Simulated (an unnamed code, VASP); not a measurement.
**Two plane-wave programs on SiGeW3**

The input INCAR:

```
  PREC = Accurate
  ENCUT = 600
  EDIFF = 1E-6
  ISMEAR = 0
  SIGMA = 0.1
  LREAL = F
  LASPH = T
  NELM = 60
  ALGO = Normal
  ISIF = 3
  LWAVE = F
  LCHARG = F
  GGA = PE
  IBRION = 2
  NSW = 90
  EDIFFG = -0.04
```

The input KPOINTS:

```
regular mesh
0
Gamma
  4 4 4
```

POSCAR

```
SiGeW3
1.0
    4.2761563600      0.0000000000      0.0000000000
    0.0000000000      4.2761563600      0.0000000000
    0.0000000000      0.0000000000      4.2761563600
Si Ge W
1 1 3
Direct
    0.5000000000      0.5000000000      0.5000000000
    0.0000000000      0.0000000000      0.0000000000
    0.0000000000      0.5000000000      0.5000000000
    0.5000000000      0.0000000000      0.5000000000
    0.5000000000      0.5000000000      0.0000000000
```

Input for the unnamed code:

```yaml
crystal:
  lattice:
    - [4.27615636, 0.0, 0.0]
    - [0.0, 4.27615636, 0.0]
    - [0.0, 0.0, 4.27615636]
  atoms:
    - { symbol: Si, position: [0.5, 0.5, 0.5] }
    - { symbol: Ge, position: [0.0, 0.0, 0.0] }
    - { symbol: W, position: [0.0, 0.5, 0.5] }
    - { symbol: W, position: [0.5, 0.0, 0.5] }
    - { symbol: W, position: [0.5, 0.5, 0.0] }
basis:
  ecutwfc: 420
kpoints:
  mp_grid: { grid: [4, 4, 4] }
hamiltonian:
  xc: pbe
scf:
  occupations: { method: gaussian, width: 0.1 }
  lower_state_search: "off"
output:
  forces: true
  stress: true
  eigenvalues: true
relax:
  adjacent_minimum: "off"
  f_tol: 0.04
  max_steps: 70
  cell: { stress_tol: 0.4 }
```

Change from the starting cell: species swapped into the DyBPd3 type (Pm-3m, No. 221).

Alike in both runs: task relaxation of cell and atoms; functional PBE; k mesh 4 × 4 × 4; occupations gaussian, width 0.1 eV; no spin polarisation.

```csv
,VASP,unnamed code
version,VASP 6.6.1,unnamed code
potentials or method,"VASP PAW PBE potentials, release 64 (Si, Ge_d, W_sv), cutoff 600 eV","scalar-relativistic, plane waves, PAW"
valence electrons in the cell,60,60
```

|  | VASP | unnamed code | unnamed code less VASP |
| --- | --- | --- | --- |
| gap on the k mesh at the Fermi level, each at its own relaxed structure (eV) | none | none | - |
| relaxed volume (Å³/atom) | 18.24 | 18.21 | -0.028 |
| relaxed cell length with the largest relative difference (Å) | 4.501 | 4.499 | -0.0023 |

A gap of «none» marks a metal or a gap that the smearing closes.

The k mesh is coarse, so the values compare programs but aren't converged. Neither program's run includes spin-orbit coupling. Noted on VASP's run: the volume moved by over 15 %.

How long it took:

|  | unnamed code | VASP |
| --- | --- | --- |
| wall time | 8.2 s | not given |
| run on | 1 thread | 1 core |
| processor | Arm Neoverse V2 | Intel Xeon Platinum 8259CL (Skylake/Cascade Lake) |
| launch command | `dft run input.yaml --threads 1 --pin off --max-ram 2560MiB --backend cpu --events-out ev --progress --plain --runs-dir out` | `mpirun -np 1 vasp_std > vasp.out` |

Each time is that of a single run on a host shared with other jobs, which can slow it. The unnamed code's time covers its whole relaxation, of 5 steps. The unnamed code was a development build.
